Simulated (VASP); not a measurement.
## OsRuC4N4: relaxation of cell and atoms with PBE

OsRuC4N4:

```xyz
10
Lattice="5.7743 0.0000 0.0000 0.0000 5.7743 0.0000 0.0000 0.0000 5.7743" Properties=species:S:1:pos:R:3 pbc="T T T"
Ru    2.8872    2.8872    2.8872
Os    0.0000    0.0000    0.0000
C     1.0983    1.0983    1.0983
C     1.0983    4.6760    4.6760
C     4.6760    1.0983    4.6760
C     4.6760    4.6760    1.0983
N     1.7951    1.7951    1.7951
N     1.7951    3.9792    3.9792
N     3.9792    1.7951    3.9792
N     3.9792    3.9792    1.7951
```

```yaml
Program: VASP 6.6.1
Task: relaxation of cell and atoms
Functional: PBE
Potentials_or_basis: VASP PAW PBE potentials, release 64 (Ru_pv, Os, C, N)
Cutoff: 600 eV
k_mesh: 8 × 8 × 8
Occupations: gaussian, width 0.1 eV
Spin: no spin polarisation
Dipole_correction: no
Further_INCAR_settings: ALGO = Normal; EDIFF = 1e-07; IBRION = 2; EDIFFG = -0.01; NSW = 100; ISIF = 3
```

```
Relaxed volume                        : 19.27 Å³/atom
Relaxed cell                          : a = 5.776 Å, b = 5.776 Å, c = 5.776 Å, α = 90.00°, β = 90.00°, γ = 90.00°
Space group after relaxing (to 0.1 Å) : P-43m (No. 215)
Energy gained by relaxing             : 0.1 meV/atom
Ionic steps                           : 5
Pressure after relaxing               : -0.1 GPa
Largest force after relaxing          : 0.006 eV/Å
Band gap on the k mesh                : zero (bands 29 and 30 overlap by 0.65 eV)
```

Forces in eV/Å, atoms in the order of the input:
```
Ru   0.000  0.000  0.000
Os   0.000  0.000  0.000
C    0.000  0.000  0.000
C    0.000  0.000  0.000
C    0.000  0.000  0.000
C    0.000  0.000  0.000
N    0.003  0.003  0.003
N    0.003 -0.003 -0.003
N   -0.003  0.003 -0.003
N   -0.003 -0.003  0.003
```

The path:
```csv
step,energy change (eV),largest force (eV/Å),pressure (GPa),volume (Å³)
1,0.0000,0.1858,0.19,192.53
2,0.0129,0.7461,-1.03,193.18
3,-0.0007,0.1289,-0.03,192.65
4,-0.0011,0.0861,-0.09,192.79
5,-0.0015,0.0057,-0.07,192.73
```

Final structure:
```xyz
10
Lattice="5.7763 0.0000 0.0000 0.0000 5.7763 0.0000 0.0000 0.0000 5.7763" Properties=species:S:1:pos:R:3 pbc="T T T"
Ru    2.8882    2.8882    2.8882
Os    0.0000    0.0000    0.0000
C     1.1003    1.1003    1.1003
C     1.1003    4.6760    4.6760
C     4.6760    1.1003    4.6760
C     4.6760    4.6760    1.1003
N     1.7980    1.7980    1.7980
N     1.7980    3.9783    3.9783
N     3.9783    1.7980    3.9783
N     3.9783    3.9783    1.7980
```

Levels at points of the mesh, in eV from the Fermi level:
| k point | band 27 | band 28 | band 29 | band 30 | band 31 | band 32 |
| --- | --- | --- | --- | --- | --- | --- |
| (0.00, 0.00, 0.00) | -0.82 | -0.82 | -0.37 | -0.37 | 0.84 | 0.84 |
| (0.50, 0.00, 0.00) | -1.47 | -0.84 | -0.84 | 0.70 | 0.74 | 1.05 |
| (0.50, 0.50, 0.00) | -1.41 | -0.61 | -0.61 | 0.70 | 0.80 | 0.83 |
| (0.50, 0.50, 0.50) | -0.48 | -0.48 | -0.27 | -0.27 | 0.75 | 0.75 |

It took 28 min on 1 thread of Intel(R) Xeon(R) Platinum 8375C CPU @ 2.90GHz (Ice Lake), on a shared host, peak memory 0.55 GiB.

Caveat: spin-orbit coupling is left out, which moves the levels of the heavy elements.
